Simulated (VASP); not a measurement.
Here is a VASP 6.6.1 calculation.

File INCAR:

```
SYSTEM = NaLaMnMoO6
PREC = Accurate
ENCUT = 520
EDIFF = 1E-7
ISMEAR = -1
SIGMA = 0.05
LREAL = .FALSE.
LASPH = .TRUE.
NELM = 150
ALGO = Normal
ISIF = 2
LWAVE = .FALSE.
LCHARG = .FALSE.
ISPIN = 2
MAGMOM = 0 0 4 1 0 0 0 0 0 0
LORBIT = 11
LMAXMIX = 6
GGA = PE
NBANDS = 56
```

File KPOINTS:

```
regular mesh
0
G
  5 5 5
  0 0 0
```

POSCAR

```
NaLaMnMoO6
1.0
   -2.6669805547      2.6669805547      3.8370066098
    2.6669805547     -2.6669805547      3.8370066098
    2.6669805547      2.6669805547     -3.8370066098
Na La Mn Mo O
1 1 1 1 6
Direct
    0.2500000000      0.7500000000      0.5000000000
    0.7500000000      0.2500000000      0.5000000000
    0.5000000000      0.5000000000      0.0000000000
    0.0000000000      0.0000000000      0.0000000000
    0.2122263045      0.3014798984      0.5074934588
    0.2952671543      0.7877736955      0.0892535939
    0.7939864396      0.7047328457      0.4925065412
    0.6985201016      0.2060135604      0.9107464061
    0.2537128115      0.2537128115      0.0000000000
    0.7462871885      0.7462871885      0.0000000000
```

Potentials or basis: VASP PAW PBE potentials, release 64 (Na_pv, La, Mn_pv, Mo_sv, O).

Run with:

```sh
$ cat potpaw_PBE.64/Na_pv/POTCAR potpaw_PBE.64/La/POTCAR potpaw_PBE.64/Mn_pv/POTCAR potpaw_PBE.64/Mo_sv/POTCAR potpaw_PBE.64/O/POTCAR > POTCAR
$ mpirun -np 1 vasp_std > vasp.out
```

Question: Predict the net moment.

Answer: -1.26 μB per cell.

Question: Predict the pressure.

Answer: 10.3 GPa.

Question: Predict the largest force.

Answer: 0.066 eV/Å.

Forces on the atoms (eV/Å):
```
Na   0.000  0.000  0.000
La   0.000  0.000  0.000
Mn   0.000  0.000  0.000
Mo   0.000  0.000  0.000
O   -0.029 -0.058 -0.007
O    0.058 -0.029  0.007
O    0.029  0.058 -0.007
O   -0.058  0.029  0.007
O    0.000  0.000 -0.060
O    0.000  0.000  0.060
```

Caveat: the cell stands under pressure; a cell with one magnetic atom can't hold antiferromagnetic order, which such compounds often take.

Run time: the PBE single point behind this (10 atoms in its input) took 17 min of wall time on one MPI rank of Intel Xeon 8481C. The host was shared with other jobs, which can slow a run.
